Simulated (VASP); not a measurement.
A run of VASP 6.6.1:

Contents of POSCAR:

```
YI2
1.0
    2.2755510000      3.9216450000     -0.0161640000
   -2.2331060000      3.8971390000     -0.0355050000
    0.0300480000     -0.0463450000      7.1373740000
Y I
1 2
Direct
    0.0301620000      0.9926410000      0.0134280000
    0.3819690000      0.2536240000      0.2468870000
    0.6033240000      0.6625010000      0.7413790000
```

Contents of INCAR.step1:

```
SYSTEM = YI2
PREC = Accurate ; ENCUT = 550
ISMEAR = -1 ; SIGMA = 0.1
LREAL = .False. ; LASPH = .True.
NELM = 120 ; NBANDS = 20
GGA = PE ; ALGO = Normal
EDIFF = 1E-5 ; LWAVE = .True.
LCHARG = .False. ; GGA_COMPAT = .False.
```

INCAR.step2

```
SYSTEM = YI2
PREC = Accurate ; ENCUT = 550
EDIFF = 1E-6 ; ISMEAR = -1
SIGMA = 0.1 ; LREAL = .False.
LASPH = .True. ; NELM = 120
ALGO = Normal ; ISIF = 2
LWAVE = .False. ; LCHARG = .False.
METAGGA = R2SCAN ; LMIXTAU = .True.
NBANDS = 20 ; ISTART = 1
GGA_COMPAT = .False.
```

File KPOINTS:

```
Automatic mesh
0
Gamma
  5 5 3
  0 0 0
```

Potentials or basis: VASP PAW PBE potentials, release 64 (Y_sv, I).

Launch:

```bash
$ cat potpaw_PBE.64/Y_sv/POTCAR potpaw_PBE.64/I/POTCAR > POTCAR
$ cp INCAR.step1 INCAR
$ mpirun -np 1 vasp_std > vasp.out
$ cp INCAR.step2 INCAR
$ mpirun -np 1 vasp_std > vasp.out
```

Hardware: 1 thread of Intel Xeon 8481C, on a shared host.

Question: Estimate the wall time of this run.

Answer: Wall time 5.7 min on 1 thread of Intel Xeon 8481C (shared host), peak memory 0.35 GiB. Counts: k points 38.
